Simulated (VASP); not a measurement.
Write the native input for VASP 6.6.1 that does the following.

```
Task                   : single point
Functional             : PBEsol
Potentials or basis    : VASP PAW PBE potentials, release 64 (Sr_sv, Ti_sv, O)
Cutoff                 : 520 eV
k mesh                 : 3 × 3 × 3
Occupations            : gaussian, width 0.02 eV
Spin                   : no spin polarisation
Dipole correction      : no
Further INCAR settings : LREAL = Auto; ALGO = Normal; EDIFF = 1e-07; NBANDS = 163
```

The structure of SrTiO3 lies in POSCAR:

```
SrTiO3
1.0
   -3.8911418677      3.8911418677     -3.8911418677
    7.7822837354      3.8911418677      0.0000000000
    0.0000000000     -7.7822837354     -3.8911418677
Sr Ti O
7 7 21
Direct
    0.8571428571      0.4285714286      0.1428571429
    0.1428571429      0.5714285714      0.8571428571
    0.5714285714      0.2857142857      0.4285714286
    0.4285714286      0.7142857143      0.5714285714
    0.7142857143      0.8571428571      0.2857142857
    0.0000000000      0.0000000000      0.0000000000
    0.2857142857      0.1428571429      0.7142857143
    0.0714285714      0.2857142857      0.4285714286
    0.3571428571      0.4285714286      0.1428571429
    0.7857142857      0.1428571429      0.7142857143
    0.6428571429      0.5714285714      0.8571428571
    0.9285714286      0.7142857143      0.5714285714
    0.2142857143      0.8571428571      0.2857142857
    0.5000000000      0.0000000000      0.0000000000
    0.2142857143      0.3571428571      0.2857142857
    0.5000000000      0.5000000000      0.0000000000
    0.9285714286      0.2142857143      0.5714285714
    0.7857142857      0.6428571429      0.7142857143
    0.0714285714      0.7857142857      0.4285714286
    0.3571428571      0.9285714286      0.1428571429
    0.6428571429      0.0714285714      0.8571428571
    0.3571428571      0.4285714286      0.6428571429
    0.6428571429      0.5714285714      0.3571428571
    0.0714285714      0.2857142857      0.9285714286
    0.9285714286      0.7142857143      0.0714285714
    0.2142857143      0.8571428571      0.7857142857
    0.5000000000      0.0000000000      0.5000000000
    0.7857142857      0.1428571429      0.2142857143
    0.1428571429      0.0714285714      0.3571428571
    0.4285714286      0.2142857143      0.0714285714
    0.8571428571      0.9285714286      0.6428571429
    0.7142857143      0.3571428571      0.7857142857
    0.0000000000      0.5000000000      0.5000000000
    0.2857142857      0.6428571429      0.2142857143
    0.5714285714      0.7857142857      0.9285714286
```

The input as run:

INCAR

```
  ALGO = Normal
  EDIFF = 1E-7
  ENCUT = 520
  GGA = PS
  ISIF = 2
  ISMEAR = 0
  LASPH = True
  LCHARG = False
  LREAL = Auto
  LWAVE = False
  NBANDS = 163
  NELM = 80
  PREC = Accurate
  SIGMA = 0.02
```

KPOINTS

```
k-points
0
Gamma
  3 3 3
```

Potentials or basis: VASP PAW PBE potentials, release 64 (Sr_sv, Ti_sv, O).

The run is started by

```bash
$ cat potpaw_PBE.64/Sr_sv/POTCAR potpaw_PBE.64/Ti_sv/POTCAR potpaw_PBE.64/O/POTCAR > POTCAR
$ mpirun -np 1 vasp_std > vasp.out
```

Results of the run:

The pressure is 0.7 GPa and the band gap on the k mesh is 1.88 eV.

Caveat: the PAW data sets were made with another functional, which shifts forces and pressure a little; an odd mesh through Γ misses points on the zone boundary, where band edges can lie.

It took 24 min on 1 thread of Intel(R) Xeon(R) Processor (Emerald Rapids), with other jobs on the host, peak memory 0.7 GiB.
